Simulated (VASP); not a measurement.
# AlRu (Pm-3m) in VASP: further runs, part 2 of 2

VASP 6.6.1.

**3. Single point, r2SCAN (equal strain along all axes, cell held: -3.0 %)**

POSCAR

```
AlRu
1.0
    2.8930205768      0.0000000000      0.0000000000
    0.0000000000      2.8930205768      0.0000000000
    0.0000000000      0.0000000000      2.8930205768
Al Ru
1 1
Direct
    0.0000000000      0.0000000000      0.0000000000
    0.5000000000      0.5000000000      0.5000000000
```

INCAR.step1

```
  PREC = Accurate
  ENCUT = 520
  ISMEAR = 0
  SIGMA = 0.1
  LREAL = False
  LASPH = True
  NELM = 60
  NBANDS = 16
  GGA = PE
  ALGO = Normal
  EDIFF = 1E-4
  LWAVE = True
  LCHARG = False
```

INCAR.step2

```
  PREC = Accurate
  ENCUT = 520
  EDIFF = 1E-6
  ISMEAR = 0
  SIGMA = 0.1
  LREAL = False
  LASPH = True
  NELM = 60
  ALGO = Normal
  ISIF = 2
  LWAVE = False
  LCHARG = False
  METAGGA = R2SCAN
  LMIXTAU = True
  NBANDS = 16
  ISTART = 1
```

KPOINTS

```
regular mesh
0
Gamma
  18 18 18
```

Potentials or basis: VASP PAW PBE potentials, release 64 (Al, Ru_pv).

Launch:

```sh
cat potpaw_PBE.64/Al/POTCAR potpaw_PBE.64/Ru_pv/POTCAR > POTCAR
cp INCAR.step1 INCAR
mpirun -np 1 vasp_std > vasp.out
cp INCAR.step2 INCAR
mpirun -np 1 vasp_std > vasp.out
```

OUTCAR:

```text
PREC = Accurate
   ENCUT = 520
   EDIFF = 1E-6
   ISMEAR = 0
   LREAL = False
   LASPH = True
   NELM = 60
   ISIF = 2
   METAGGA = R2SCAN
   ISTART = 1

 ion  position               nearest neighbor table
   1  0.000  0.000  0.000-   2 2.51   2 2.51   2 2.51   2 2.51   2 2.51   2 2.51   2 2.51   2 2.51

   2  0.500  0.500  0.500-   1 2.51   1 2.51   1 2.51   1 2.51   1 2.51   1 2.51   1 2.51   1 2.51

  LATTYP: Found a simple cubic cell.
 ALAT       =     2.8930205768

  Lattice vectors:

 A1 = (   2.8930205768,   0.0000000000,   0.0000000000)
 A2 = (   0.0000000000,   2.8930205768,   0.0000000000)
 A3 = (   0.0000000000,   0.0000000000,   2.8930205768)

Analysis of symmetry for initial positions (statically):
=====================================================================
 Subroutine PRICEL returns:
 Original cell was already a primitive cell.

 Routine SETGRP: Setting up the symmetry group for a
 simple cubic supercell.

 Subroutine GETGRP returns: Found 48 space group operations
 (whereof 48 operations were pure point group operations)
 out of a pool of 48 trial point group operations.

The static configuration has the point symmetry O_h .

Analysis of symmetry for dynamics (positions and initial velocities):
=====================================================================
 Subroutine PRICEL returns:
 Original cell was already a primitive cell.

 Routine SETGRP: Setting up the symmetry group for a
 simple cubic supercell.

 Subroutine GETGRP returns: Found 48 space group operations
 (whereof 48 operations were pure point group operations)
 out of a pool of 48 trial point group operations.

The dynamic configuration has the point symmetry O_h .

 Subroutine INISYM returns: Found 48 space group operations
 (whereof 48 operations are pure point group operations),
 and found     1 'primitive' translations

----------------------------------------------------------------------------------------

                                     Primitive cell

  volume of cell :      24.2133

  direct lattice vectors                    reciprocal lattice vectors
     2.893020577  0.000000000  0.000000000     0.345659484  0.000000000  0.000000000
     0.000000000  2.893020577  0.000000000     0.000000000  0.345659484  0.000000000
     0.000000000  0.000000000  2.893020577     0.000000000  0.000000000  0.345659484

  length of vectors
     2.893020577  2.893020577  2.893020577     0.345659484  0.345659484  0.345659484

  position of ions in fractional coordinates (direct lattice)
     0.000000000  0.000000000  0.000000000
     0.500000000  0.500000000  0.500000000

  ion indices of the primitive-cell ions
   primitive index   ion index
                 1           1
                 2           2

----------------------------------------------------------------------------------------

 KPOINTS: regular mesh

Automatic generation of k-mesh.
 Grid dimensions read from file:
 generate k-points for:   18   18   18

 Generating k-lattice:

  Cartesian coordinates                     Fractional coordinates (reciprocal lattice)
     0.019203305  0.000000000  0.000000000     0.055555556  0.000000000  0.000000000
     0.000000000  0.019203305  0.000000000     0.000000000  0.055555556  0.000000000
     0.000000000  0.000000000  0.019203305     0.000000000  0.000000000  0.055555556

  Length of vectors
     0.019203305  0.019203305  0.019203305

  Shift w.r.t. Gamma in fractional coordinates (k-lattice)
     0.000000000  0.000000000  0.000000000

 Subroutine IBZKPT returns following result:
 ===========================================

 Found    220 irreducible k-points:

 Following reciprocal coordinates:
            Coordinates               Weight
  0.000000  0.000000  0.000000      1.000000
  0.055556  0.000000  0.000000      6.000000
  0.111111  0.000000  0.000000      6.000000
  0.166667  0.000000  0.000000      6.000000
  0.222222  0.000000  0.000000      6.000000
  0.277778  0.000000  0.000000      6.000000
[... 16 lines left out ...]
  0.277778  0.111111  0.000000     24.000000
  0.333333  0.111111  0.000000     24.000000
 [... further k-points ...]
   k-points           NKPTS =    220   k-points in BZ     NKDIM =    220   number of bands    NBANDS=     16
   number of dos      NEDOS =    301   number of ions     NIONS =      2
   total plane-waves  NPLWV =  13824
   dimension x,y,z NGX =    24 NGY =   24 NGZ =   24
   dimension x,y,z NGXF=    48 NGYF=   48 NGZF=   48
   ions per type =               1   1
   NGX,Y,Z   is equivalent  to a cutoff of  13.79, 13.79, 13.79 a.u.
   NGXF,Y,Z  is equivalent  to a cutoff of  27.58, 27.58, 27.58 a.u.
 SYSTEM =  unknown system
   PREC   = accura    normal or accurate (medium, high low for compatibility)
   ISTART =      1    job   : 0-new  1-cont  2-samecut
   ICHARG =      0    charge: 1-file 2-atom 10-const
   ISPIN  =      1    spin polarized calculation?
   LNONCOLLINEAR =      F non collinear calculations
   LSORBIT =      F    spin-orbit coupling
   LASPH  =      T    aspherical Exc in radial PAW
   ENCUT  =  520.0 eV  38.22 Ry    6.18 a.u.   5.38  5.38  5.38*2*pi/ulx,y,z
   NELM   =     60;   NELMIN=  2; NELMDL=  0     # of ELM steps
   EDIFF  = 0.1E-05   stopping-criterion for ELM
   LREAL  =      F    real-space projection
   EDIFFG = 0.1E-04   stopping-criterion for IOM
   NSW    =      0    number of steps for IOM
   IBRION =     -1    ionic relax: 0-MD 1-quasi-New 2-CG
   NFREE  =      0    steps in history (QN), initial steepest desc. (CG)
   ISIF   =      2    stress and relaxation
   ISYM   =      2    0-nonsym 1-usesym 2-fastsym
   POTIM  = 0.5000    time-step for ionic-motion
   TEBEG  =    0.0;   TEEND  =   0.0 temperature during run
   PSTRESS=    0.0 pullay stress
   NELECT =      17.0000    total number of electrons
   NUPDOWN=      -1.0000    fix difference up-down
   EMIN   =  10.00;   EMAX   =-10.00  energy-range for DOS
   EFERMI =   0.00;   METHOD = LEGACY
   ISMEAR =     0;   SIGMA  =   0.10  broadening in eV -4-tet -1-fermi 0-gaus
   EFERMI_NEDOS =   21; number of points for ismear=-14 and -15
   IALGO  =     38    algorithm
   IMIX   =      4    mixing-type and parameters
     AMIX     =   0.40;   BMIX     =  1.00
     AMIX_MAG =   1.60;   BMIX_MAG =  1.00
  volume/ion in A,a.u.               =      12.11        81.70
  Fermi-wavevector in a.u.,A,eV,Ry     =   1.455033  2.749614 28.805194  2.117122
  Thomas-Fermi vector in A             =   2.572115
   LORBIT       =      0    0 simple, 1 ext, 2 COOP (PROOUT), +10 PAW based schemes
   METAGGA = R2SCAN    functional components
   LHFCALC =     F    Hartree Fock is set to
   AEXX    =    0.0000 exact exchange contribution
   IVDW    =     0    specifies the selected vdW correction
   LEPSILON=     F    determine dielectric tensor
   LRPA    =     F    only Hartree local field effects (RPA)
 non-spin polarized calculation
 Gauss-broadening in eV      SIGMA  =   0.10
  energy-cutoff  :      520.00
  volume of cell :       24.21
 maximum number of plane-waves:       672
 NGX is ok and might be reduce to    24

 number of electron      17.0000002 magnetization

 Free energy of the ion-electron system (eV)
  ---------------------------------------------------
  ext. energy  EPLUGINS =         0.00000000
  ---------------------------------------------------
  free energy    TOTEN  =       -33.44806673 eV

  energy without entropy =      -33.44234372  energy(sigma->0) =      -33.44520522

 E-fermi :  12.0418     XC(G=0): -14.1890

 val. band max:       12.0375808657   @ k =   0.1111   0.1111   0.0000
 cond. band min:      12.0433527927   @ k =   0.2778   0.1111   0.0556
 fundamental gap:      0.0057719270
 Fermi energy:        12.0417732135

 k-point     1 :       0.0000    0.0000    0.0000
  band No.  band energies     occupation
      1     -31.0568      2.00000
      2     -31.0568      2.00000
      3     -31.0568      2.00000
      4       1.2719      2.00000
      5       7.7521      2.00000
      6       7.7521      2.00000
[... 8 lines left out ...]
     15      24.1569      0.00000
     16      30.6103      0.00000
[... 419 lines left out ...]
 k-point    24 :       0.3333    0.1111    0.0000
  band No.  band energies     occupation
      1     -31.3050      2.00000
      2     -31.0733      2.00000
      3     -31.0314      2.00000
      4       3.7322      2.00000
      5       7.6951      2.00000
      6       8.6021      2.00000
[... 8 lines left out ...]
     15      27.8714      0.00000
     16      28.3251      0.00000

 [... further k-points ...]
[... 5 lines left out ...]
  --------------------------------------------------------------------------------------
  -------------------------------------------------------------------------------------
  Total        3.7601669      3.7601669      3.7601669     -0.0000000      0.0000000     -0.0000000
  in kB      248.8073137    248.8073137    248.8073137     -0.0000000      0.0000000     -0.0000000
  external PRESSURE =     248.8073137 kB  Pullay stress =       0.0000000 kB

 VOLUME and BASIS-vectors are now :
 -----------------------------------------------------------------------------
  energy-cutoff  :      520.00
  volume of cell :       24.21
      direct lattice vectors                 reciprocal lattice vectors
     2.893020577  0.000000000  0.000000000     0.345659484  0.000000000  0.000000000
     0.000000000  2.893020577  0.000000000     0.000000000  0.345659484  0.000000000
     0.000000000  0.000000000  2.893020577     0.000000000  0.000000000  0.345659484

 POSITION                                       TOTAL-FORCE (eV/Angst)
 -----------------------------------------------------------------------------------
      0.00000      0.00000      0.00000         0.000000      0.000000      0.000000
      1.44651      1.44651      1.44651         0.000000      0.000000      0.000000
 -----------------------------------------------------------------------------------
    total drift:                                0.000000     -0.000000     -0.000000

  FREE ENERGIE OF THE ION-ELECTRON SYSTEM (eV)
  ---------------------------------------------------
  free  energy   TOTEN  =       -33.4480667270 eV

  energy  without entropy=      -33.4423437186  energy(sigma->0) =      -33.44520522
```

OUTCAR.step1:

```text
PREC = Accurate
   ENCUT = 520
   ISMEAR = 0
   LREAL = False
   LASPH = True
[... 679 lines left out ...]
      0.00000      0.00000      0.00000         0.000000      0.000000      0.000000
      1.44651      1.44651      1.44651         0.000000      0.000000      0.000000
 -----------------------------------------------------------------------------------
    total drift:                                0.000000     -0.000000     -0.000000

  FREE ENERGIE OF THE ION-ELECTRON SYSTEM (eV)
  ---------------------------------------------------
  free  energy   TOTEN  =       -14.0243357392 eV

  energy  without entropy=      -14.0182410556  energy(sigma->0) =      -14.02128840
```

Run time: 3.1 min. Hardware: 1 thread of Intel Xeon Platinum 8375C at 2.90GHz (Ice Lake), shared host; peak memory 0.21 GiB.

Results:

- Free energy: -33.4481 eV
- Pressure: 24.9 GPa
- Band gap on the k mesh: zero (an odd number of electrons rules out a gap without spin polarisation)

Caveat: the cell differs from its parent crystal (equal strain along all axes, cell held: -3.0 %); the cell stands under pressure; the PAW data sets were made with another functional, which shifts forces and pressure a little.
